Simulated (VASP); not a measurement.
# B6P6H (a cell with a defect) in VASP: notebook

Runs on B6P6H (a cell with a defect). Level: PBE. Tasks: single point.

Program: VASP 6.6.1. These are calculated values, not measurements. Logs are shortened: lines on timing, memory, paths and dates and some standing lists are left out, and cuts for length are marked.

## 1. The cell of the first run

The cell holds a defect, 13 atoms: a = 5.306 Å, b = 5.542 Å, c = 5.542 Å, α = 120.00°, β = 90.00°, γ = 90.00°.

## 2. Single point, PBE

INCAR reads:

```
ALGO = Normal
EDIFF = 1E-6
ENCUT = 420
GGA = PE
GGA_COMPAT = False
ISIF = 2
ISMEAR = 0
LASPH = True
LCHARG = False
LREAL = False
LWAVE = False
NBANDS = 36
NELECT = 48.0
NELM = 120
PREC = Accurate
SIGMA = 0.05
```

KPOINTS reads:

```
k-points
0
Gamma
  4 6 6
```

POSCAR reads:

```
B6P6H
1.0
    0.0000000000      0.0000000000     -5.3056159552
    4.7996152817      2.7710591750      0.0000000000
    0.0000000001     -5.5421183499      0.0000000000
B P H
6 6 1
Direct
    0.4996208853      0.6666666667      0.6666666667
    0.4996208853      0.3333333333      1.0000000000
    0.4996208853      1.0000000000      0.3333333333
    0.9996208853      0.3333333333      0.3333333333
    0.9996208853      1.0000000000      0.6666666667
    0.9996208853      0.6666666667      0.0000000000
    0.1253791147      0.6666666667      0.6666666667
    0.1253791147      0.3333333333      1.0000000000
    0.1253791147      1.0000000000      0.3333333333
    0.6253791147      0.3333333333      0.3333333333
    0.6253791147      1.0000000000      0.6666666667
    0.6253791147      0.6666666667      0.0000000000
    1.1662875520      1.1388888889      0.9444444444
```

Potentials or basis: VASP PAW PBE potentials, release 64 (B, P, H).

On the command line:

```bash
> cat potpaw_PBE.64/B/POTCAR potpaw_PBE.64/P/POTCAR potpaw_PBE.64/H/POTCAR > POTCAR
> mpirun -np 1 vasp_std > vasp.out
```

OUTCAR:

```text
EDIFF = 1E-6
   ENCUT = 420
   GGA = PE
   ISIF = 2
   ISMEAR = 0
   LASPH = True
   LREAL = False
   NELECT = 48.0
   NELM = 120
   PREC = Accurate

 ion  position               nearest neighbor table
   1  0.500  0.667  0.667-  11 1.96  12 1.96  10 1.96   7 1.99
   2  0.500  0.333  0.000-  11 1.96  10 1.96  12 1.96   8 1.99
   3  0.500  0.000  0.333-  10 1.96  12 1.96  11 1.96   9 1.99
   4  1.000  0.333  0.333-   9 1.96   8 1.96   7 1.96  10 1.99
   5  1.000  0.000  0.667-   7 1.96   8 1.96   9 1.96  11 1.99
   6  1.000  0.667  0.000-   9 1.96   7 1.96   8 1.96  12 1.99
   7  0.125  0.667  0.667-   5 1.96   6 1.96   4 1.96   1 1.99
   8  0.125  0.333  0.000-  13 0.99   5 1.96   4 1.96   6 1.96   2 1.99
   9  0.125  0.000  0.333-   4 1.96   6 1.96   5 1.96   3 1.99
  10  0.625  0.333  0.333-   3 1.96   2 1.96   1 1.96   4 1.99
  11  0.625  0.000  0.667-   1 1.96   2 1.96   3 1.96   5 1.99
  12  0.625  0.667  0.000-   3 1.96   1 1.96   2 1.96   6 1.99
  13  0.166  0.139  0.944-   8 0.99

  LATTYP: Found a hexagonal cell.
 ALAT       =     5.5421183498
 C/A-ratio  =     0.9573263543

  Lattice vectors:

 A1 = (   4.7996152817,   2.7710591750,   0.0000000000)
 A2 = (   0.0000000001,  -5.5421183499,   0.0000000000)
 A3 = (   0.0000000000,   0.0000000000,  -5.3056159552)

Analysis of symmetry for initial positions (statically):
=====================================================================
 Subroutine PRICEL returns:
 Original cell was already a primitive cell.

 Routine SETGRP: Setting up the symmetry group for a
 hexagonal supercell.

 Subroutine GETGRP returns: Found  1 space group operations
 (whereof  1 operations were pure point group operations)
 out of a pool of 24 trial point group operations.

The static configuration has the point symmetry C_1 .

Analysis of symmetry for dynamics (positions and initial velocities):
=====================================================================
 Subroutine PRICEL returns:
 Original cell was already a primitive cell.

 Routine SETGRP: Setting up the symmetry group for a
 hexagonal supercell.

 Subroutine GETGRP returns: Found  1 space group operations
 (whereof  1 operations were pure point group operations)
 out of a pool of 24 trial point group operations.

The dynamic configuration has the point symmetry C_1 .
[... 130 lines left out ...]
   TEBEG  =    0.0;   TEEND  =   0.0 temperature during run
   PSTRESS=    0.0 pullay stress
   NELECT =      48.0000    total number of electrons
   NUPDOWN=      -1.0000    fix difference up-down
   EMIN   =  10.00;   EMAX   =-10.00  energy-range for DOS
   EFERMI =   0.00;   METHOD = LEGACY
   ISMEAR =     0;   SIGMA  =   0.05  broadening in eV -4-tet -1-fermi 0-gaus
   EFERMI_NEDOS =   21; number of points for ismear=-14 and -15
   IALGO  =     38    algorithm
   IMIX   =      4    mixing-type and parameters
     AMIX     =   0.40;   BMIX     =  1.00
     AMIX_MAG =   1.60;   BMIX_MAG =  1.00
  volume/ion in A,a.u.               =      10.86        73.26
  Fermi-wavevector in a.u.,A,eV,Ry     =   1.142745  2.159474 17.767379  1.305866
  Thomas-Fermi vector in A             =   2.279442
   LORBIT       =      0    0 simple, 1 ext, 2 COOP (PROOUT), +10 PAW based schemes
   GGA     = PE    functional components
   LHFCALC =     F    Hartree Fock is set to
   AEXX    =    0.0000 exact exchange contribution
   IVDW    =     0    specifies the selected vdW correction
   LEPSILON=     F    determine dielectric tensor
   LRPA    =     F    only Hartree local field effects (RPA)
 non-spin polarized calculation
 Gauss-broadening in eV      SIGMA  =   0.05
  energy-cutoff  :      420.00
  volume of cell :      141.13
 maximum number of plane-waves:      2790
   NGX = 17   NGY = 19   NGZ = 19

 number of electron      48.0000000 magnetization

 Free energy of the ion-electron system (eV)
  ---------------------------------------------------
  ext. energy  EPLUGINS =         0.00000000
  ---------------------------------------------------
  free energy    TOTEN  =       -81.08454430 eV

  energy without entropy =      -81.08405435  energy(sigma->0) =      -81.08429932

 E-fermi :   7.7180     XC(G=0): -10.8477

 val. band max:        7.7067763977   @ k =   0.0000   0.0000   0.0000
 cond. band min:       7.7582541197   @ k =   0.0000  -0.0000   0.5000
 fundamental gap:      0.0514777220
 Fermi energy:         7.7179825789

 k-point     1 :       0.0000    0.0000    0.0000
  band No.  band energies     occupation
      1      -8.9564      2.00000
      2      -6.2291      2.00000
      3      -4.4349      2.00000
      4      -3.6943      2.00000
      5      -3.6173      2.00000
      6      -3.4949      2.00000
[... 925 lines left out ...]
     35      12.8834      0.00000
     36      13.0199      0.00000

 [... further k-points ...]

------------------------ aborting loop because EDIFF is reached ----------------------------------------

  FORCE on cell =-STRESS in cart. coord.  units (eV):
  Direction    XX          YY          ZZ          XY          YZ          ZX
  --------------------------------------------------------------------------------------
  -------------------------------------------------------------------------------------
  Total       16.0547651     -7.5652632     -8.2376888      5.3537044      1.0418890      4.8557004
  in kB      182.2621567    -85.8848560    -93.5185854     60.7780740     11.8280736     55.1244706
  external PRESSURE =       0.9529051 kB  Pullay stress =       0.0000000 kB

 VOLUME and BASIS-vectors are now :
 -----------------------------------------------------------------------------
  energy-cutoff  :      420.00
  volume of cell :      141.13
      direct lattice vectors                 reciprocal lattice vectors
     0.000000000  0.000000000 -5.305615955     0.000000000  0.000000000 -0.188479530
     4.799615282  2.771059175  0.000000000     0.208350033  0.000000000  0.000000000
     0.000000000 -5.542118350  0.000000000     0.104175016 -0.180436421  0.000000000

 POSITION                                       TOTAL-FORCE (eV/Angst)
 -----------------------------------------------------------------------------------
      3.19974     -1.84737     -2.65080        -0.011582     -0.041889     -0.234189
      1.59987      0.92369     -2.65080         0.286024      0.035269     -0.898236
      0.00000     -1.84737     -2.65080         0.015664      0.054105     -0.315766
      1.59987     -0.92369     -5.30360         0.197183     -0.433591      0.614009
      0.00000     -3.69475     -5.30360        -1.340008      0.811573      0.922507
      3.19974      1.84737     -5.30360         0.505800      0.699110      0.819346
      3.19974     -1.84737     -0.66521        -0.566174      0.013939     -0.356050
      1.59987      0.92369     -0.66521        26.778016      5.030639      5.176523
      0.00000     -1.84737     -0.66521         0.095208     -0.366191     -0.639006
      1.59987     -0.92369     -3.31802         0.044545      0.012500      0.245477
      0.00000     -3.69475     -3.31802         0.100265     -0.093096      0.218349
      3.19974      1.84737     -3.31802        -0.025508      0.028399      0.168591
      0.66661     -4.84935     -0.88226       -26.079434     -5.750770     -5.721555
 -----------------------------------------------------------------------------------
    total drift:                                0.000889      0.000385      0.000209

  FREE ENERGIE OF THE ION-ELECTRON SYSTEM (eV)
  ---------------------------------------------------
  free  energy   TOTEN  =       -81.0845442964 eV

  energy  without entropy=      -81.0840543513  energy(sigma->0) =      -81.08429932
```

It took 8.1 min on 1 thread of Oxide Virtual Turin-like, shared host; peak memory 0.32 GiB.

Results:

| Property | Result |
| --- | --- |
| Free energy | -81.0845 eV |
| Largest force | 27.734 eV/Å |

Forces on the atoms (eV/Å):
```
B    -0.012  -0.042  -0.234
B     0.286   0.035  -0.898
B     0.016   0.054  -0.316
B     0.197  -0.434   0.614
B    -1.340   0.812   0.923
B     0.506   0.699   0.819
P    -0.566   0.014  -0.356
P    26.778   5.031   5.177
P     0.095  -0.366  -0.639
P     0.045   0.013   0.245
P     0.100  -0.093   0.218
P    -0.026   0.028   0.169
H   -26.079  -5.751  -5.722
```

Levels at points of the mesh, in eV from the Fermi level:
```tsv
k point	band 21	band 22	band 23	band 24	band 25	band 26	band 27	band 28
(0.00, 0.00, 0.00)	-2.20	-0.49	-0.47	-0.01	0.17	1.19	1.84	2.72
(0.50, 0.00, 0.00)	-2.12	-1.64	-1.06	-1.02	0.66	3.01	3.17	3.30
(0.00, 0.50, 0.00)	-2.28	-2.16	-2.11	-2.04	0.47	1.78	3.08	3.36
(0.00, 0.00, 0.50)	-2.21	-2.20	-2.08	-1.99	0.04	1.79	3.22	3.56
(0.00, 0.50, 0.50)	-2.29	-2.16	-2.03	-1.97	0.82	1.35	3.06	3.38
(0.50, 0.50, 0.00)	-3.36	-3.29	-3.28	-3.14	0.63	2.08	2.47	2.77
(0.50, 0.00, 0.50)	-3.35	-3.33	-3.26	-3.14	0.27	2.28	2.64	2.78
(0.50, 0.50, 0.50)	-3.37	-3.28	-3.27	-3.13	0.81	1.91	2.49	2.72
```

Caveat: the cell carries a net charge on a neutralising background, which shifts energy and pressure; the cell is charged against a uniform background, so pressure and absolute levels hang on convention.

[end of part 1 of 2]
